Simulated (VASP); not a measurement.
# C6F in VASP: single point with PBE+D3(BJ)

Aim: the single point of C6F with PBE+D3(BJ).

All numbers are computed with VASP 6.6.1; they aren't measurements. Logs are shortened: lines on timing, memory, paths and dates and some standing lists are left out, and cuts for length are marked.

### Step 1. The cell of the first run

The cell holds a slab with vacuum, 7 atoms: a = 2.466 Å, b = 2.465 Å, c = 25.784 Å, α = 90.00°, β = 90.00°, γ = 120.01°.

### Step 2. Single point, PBE+D3(BJ), collinear spin

Input file INCAR:

```
ALGO = Normal ; DIPOL = 0.5 0.5 0.501
EDIFF = 1E-6 ; ENCUT = 520
GGA = PE ; IDIPOL = 3
ISIF = 2 ; ISMEAR = 0
ISPIN = 2 ; IVDW = 12
LASPH = T ; LCHARG = F
LDIPOL = T ; LORBIT = 11
LREAL = F ; LWAVE = F
MAGMOM = 0 0 0 0 0 0 1 ; NBANDS = 28
NELM = 150 ; PREC = Accurate
SIGMA = 0.05
```

Input file KPOINTS:

```
k-points
0
Gamma
  12 12 1
```

Input file POSCAR:

```
C6F
1.0
    2.4656258772      0.0000000000      0.0000000000
   -1.2328129386      2.1341717661      0.0000000000
    0.0000000000      0.0000000000     25.7842702874
C F
6 1
Direct
    0.6666996623      0.3333993245      0.3296583501
    0.3333003378      0.6666006755      0.3296583501
    0.1667466988      0.3334933977      0.4621664070
    0.8332533012      0.6665066023      0.4621664070
    0.6667016005      0.3334032009      0.6751629339
    0.3332983995      0.6665967991      0.6751629339
    1.0000000000      1.0000000000      0.5695413263
```

Potentials or basis: VASP PAW PBE potentials, release 64 (C, F).

Started as:

```sh
$ cat potpaw_PBE.64/C/POTCAR potpaw_PBE.64/F/POTCAR > POTCAR
$ mpirun -np 1 vasp_std > vasp.out
```

OUTCAR:

```text
EDIFF = 1E-6
   ENCUT = 520
   GGA = PE
   ISIF = 2
   ISMEAR = 0
   ISPIN = 2
   IVDW = 12
   LASPH = T
   LORBIT = 11
   LREAL = F
   NELM = 150
   PREC = Accurate
 IVDW          = 12

 ion  position               nearest neighbor table
   1  0.667  0.333  0.330-   2 1.42   2 1.42   2 1.42
   2  0.333  0.667  0.330-   1 1.42   1 1.42   1 1.42
   3  0.167  0.333  0.462-   4 1.42   4 1.42   4 1.42
   4  0.833  0.667  0.462-   3 1.42   3 1.42   3 1.42
   5  0.667  0.333  0.675-   6 1.42   6 1.42   6 1.42
   6  0.333  0.667  0.675-   5 1.42   5 1.42   5 1.42
   7  0.000  0.000  0.570-

  Warning from LATTYP: Monoclinic adjustment (A1->A3, A2->A1, A3->A2)!
  LATTYP: Found a base centered orthorhombic cell.
 ALAT       =     2.4656258772
 B/A-ratio  =     1.7311399802
 C/A-ratio  =    10.4574950019

  Lattice vectors:

 A1 = (   1.2328129386,  -2.1341717661,   0.0000000000)
 A2 = (   1.2328129386,   2.1341717661,   0.0000000000)
 A3 = (   0.0000000000,   0.0000000000,  25.7842702874)

Analysis of symmetry for initial positions (statically):
=====================================================================
 Subroutine PRICEL returns:
 Original cell was already a primitive cell.

 Routine SETGRP: Setting up the symmetry group for a
 base centered orthorhombic supercell.

 Subroutine GETGRP returns: Found  4 space group operations
 (whereof  4 operations were pure point group operations)
 out of a pool of  8 trial point group operations.

The static configuration has the point symmetry C_2v.

Analysis of symmetry for dynamics (positions and initial velocities):
=====================================================================
 Subroutine PRICEL returns:
 Original cell was already a primitive cell.

 Routine SETGRP: Setting up the symmetry group for a
 base centered orthorhombic supercell.

 Subroutine GETGRP returns: Found  4 space group operations
 (whereof  4 operations were pure point group operations)
 out of a pool of  8 trial point group operations.

The dynamic configuration has the point symmetry C_2v.

Analysis of structural, dynamic, and magnetic symmetry:
=====================================================================
 Subroutine PRICEL returns:
 Original cell was already a primitive cell.

[... 158 lines left out ...]

 Free energy of the ion-electron system (eV)
  ---------------------------------------------------
  ext. energy  EPLUGINS =         0.00000000
  ---------------------------------------------------
  free energy    TOTEN  =       -56.93435439 eV

  energy without entropy =      -56.93229806  energy(sigma->0) =      -56.93332623

 E-fermi :  -1.3605     XC(G=0):  -5.1829

 val. band max:       -1.3735458715   @ k =   0.4167   0.2500   0.0000
 cond. band min:      -1.3493953471   @ k =   0.3333   0.3333   0.0000
 fundamental gap:      0.0241505244
 Fermi energy:        -1.3605422677

 spin component 1

 k-point     1 :       0.0000    0.0000    0.0000
  band No.  band energies     occupation
      1     -23.0934      1.00000
      2     -20.8176      1.00000
      3     -19.8241      1.00000
      4     -19.6954      1.00000
      5      -9.0422      1.00000
      6      -7.8089      1.00000
[... 709 lines left out ...]
     26      11.4745      0.00000
     27      11.8781      0.00000

 [... further k-points ...]

 spin component 2

 k-point     1 :       0.0000    0.0000    0.0000
  band No.  band energies     occupation
      1     -21.7477      1.00000
      2     -20.8141      1.00000
      3     -19.7812      1.00000
      4     -19.6467      1.00000
      5      -9.0249      1.00000
      6      -7.7047      1.00000
[... 709 lines left out ...]
     26      11.5037      0.00000
     27      11.8778      0.00000

 [... further k-points ...]

 [bands above 27 left out]

------------------------ aborting loop because EDIFF is reached ----------------------------------------

 vacuum level on the upper side and lower side of the slab       (xc-potential included)         0.507        -0.508

 Edisp (eV)   -0.82095

 E8    (eV) :    -0.2357

  FORCE on cell =-STRESS in cart. coord.  units (eV):
  Direction    XX          YY          ZZ          XY          YZ          ZX
  --------------------------------------------------------------------------------------
  -------------------------------------------------------------------------------------
  Total      -0.57182    -0.24316    -0.07706     0.00000     0.00000     0.00000
  in kB      -6.75246    -2.87139    -0.90992     0.00000     0.00000     0.00000
  external pressure =       -3.51 kB  Pullay stress =        0.00 kB

 VOLUME and BASIS-vectors are now :
 -----------------------------------------------------------------------------
  energy-cutoff  :      520.00
  volume of cell :      135.68
      direct lattice vectors                 reciprocal lattice vectors
     2.465625877  0.000000000  0.000000000     0.405576535  0.234282923  0.000000000
    -1.232812939  2.134171766  0.000000000     0.000000000  0.468565846  0.000000000
     0.000000000  0.000000000 25.784270287     0.000000000  0.000000000  0.038783335

 POSITION                                       TOTAL-FORCE (eV/Angst)
 -----------------------------------------------------------------------------------
      1.23281      0.71153      8.50000         0.000000      0.042722     -0.000178
      0.00000      1.42264      8.50000        -0.000000     -0.042722     -0.000178
     -0.00000      0.71173     11.91662        -0.000000      0.000465     -0.000134
      1.23281      1.42244     11.91662         0.000000     -0.000465     -0.000134
      1.23281      0.71154     17.40858         0.000000      0.000653      0.000258
     -0.00000      1.42263     17.40858         0.000000     -0.000653      0.000258
      0.00000      0.00000     14.68521         0.000000      0.000000      0.000107
 -----------------------------------------------------------------------------------
    total drift:                                0.000000      0.000000     -0.000378

  FREE ENERGIE OF THE ION-ELECTRON SYSTEM (eV)
  ---------------------------------------------------
  free  energy   TOTEN  =       -57.7553034757 eV

  energy  without entropy=      -57.7532471433  energy(sigma->0) =      -57.75427531

 vacuum level on the upper side and lower side of the slab         3.999         2.963

 total charge

# of ion       s       p       d       tot
------------------------------------------
    1        0.864   1.786   0.000   2.649
    2        0.864   1.786   0.000   2.649
    3        0.866   1.776   0.000   2.642
    4        0.866   1.776   0.000   2.642
    5        0.866   1.774   0.000   2.640
    6        0.866   1.774   0.000   2.640
    7        1.760   4.080   0.000   5.839
--------------------------------------------------
tot          6.951  14.751   0.000  21.702

 magnetization (x)

# of ion       s       p       d       tot
------------------------------------------
    1        0.000   0.001   0.000   0.001
    2        0.000   0.001   0.000   0.001
    3        0.000   0.015   0.000   0.016
    4        0.000   0.015   0.000   0.016
    5        0.000   0.017   0.000   0.017
    6        0.000   0.017   0.000   0.017
    7        0.003   0.702   0.000   0.705
--------------------------------------------------
tot          0.005   0.769   0.000   0.774
```

stdout:

```text
POSCAR found type information on POSCAR C F
 POSCAR found :  2 types and       7 ions
 scaLAPACK will be used
 LDA part: xc-table for (Slater+PW92), standard interpolation
 POSCAR, INCAR and KPOINTS ok, starting setup
 FFT: planning ... GRIDC
 FFT: planning ... GRID_SOFT
 FFT: planning ... GRID
 WAVECAR not read
 entering main loop
```

It took 5.8 min on 1 thread of Intel Xeon 6975P-C (Granite Rapids), shared host; peak memory 0.44 GiB.

What came out:

| Property | Result |
| --- | --- |
| Free energy | -57.7553 eV |
| Largest force | 0.043 eV/Å |
| Net moment | 0.89 μB per cell |
| Site moments | C +0.00, +0.02 (each value once); F +0.70 μB |
| Valence electrons inside the program's atomic spheres | C 2.65, 2.64 (each value once); F 5.84 |
| Dispersion energy per atom | -0.117 eV |

Forces on the atoms (eV/Å):
```
C    0.000  0.043  0.000
C    0.000 -0.043  0.000
C    0.000  0.000  0.000
C    0.000  0.000  0.000
C    0.000  0.001  0.000
C    0.000 -0.001  0.000
F    0.000  0.000  0.000
```
